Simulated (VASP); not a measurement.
Set up this calculation in VASP 6.6.1, as the native input.

* Task: single point
* Functional: PBE
* Potentials or basis: VASP PAW PBE potentials, release 64 (Si, F)
* Cutoff: 600 eV
* k mesh: 6 × 6 × 6
* Occupations: gaussian, width 0.1 eV
* Spin: collinear spin
* Starting moments: [0.0, 1.0] μB
* Dipole correction: no
* Further INCAR settings: ALGO = Normal; EDIFF = 1e-06; NBANDS = 16

The structure of SiF lies in POSCAR:

```
SiF
1.0
    0.0000000000      2.2713205400      2.2713205400
    2.2713205400      0.0000000000      2.2713205400
    2.2713205400      2.2713205400      0.0000000000
Si F
1 1
Direct
    0.5000000000      0.5000000000      0.5000000000
    0.0000000000      0.0000000000      0.0000000000
```

The cell was generated, and may not be a known phase.

These files were run (other wordings do the same):

INCAR

```
SYSTEM = SiF
ALGO = Normal ; EDIFF = 1E-6
ENCUT = 600 ; GGA = PE
GGA_COMPAT = .False. ; ISIF = 2
ISMEAR = 0 ; ISPIN = 2
LASPH = .True. ; LCHARG = .False.
LORBIT = 11 ; LREAL = .False.
LWAVE = .False. ; MAGMOM = 0 1
NBANDS = 16 ; NELM = 200
PREC = Accurate ; SIGMA = 0.1
```

KPOINTS

```
k-points
0
Gamma
  6 6 6
  0 0 0
```

Potentials or basis: VASP PAW PBE potentials, release 64 (Si, F).

Run with:

```console
$ cat potpaw_PBE.64/Si/POTCAR potpaw_PBE.64/F/POTCAR > POTCAR
$ mpirun -np 1 vasp_std > vasp.out
```

It gave:

The pressure is 38.8 GPa, the net moment is 0.00 μB per cell and the valence electrons inside the program's atomic spheres are Si 1.54; F 6.06.

Caveat: the k points lie up to 0.40 Å⁻¹ apart.

It used 17 s of CPU time on 1 thread of Intel Xeon 8481C, on a shared host.
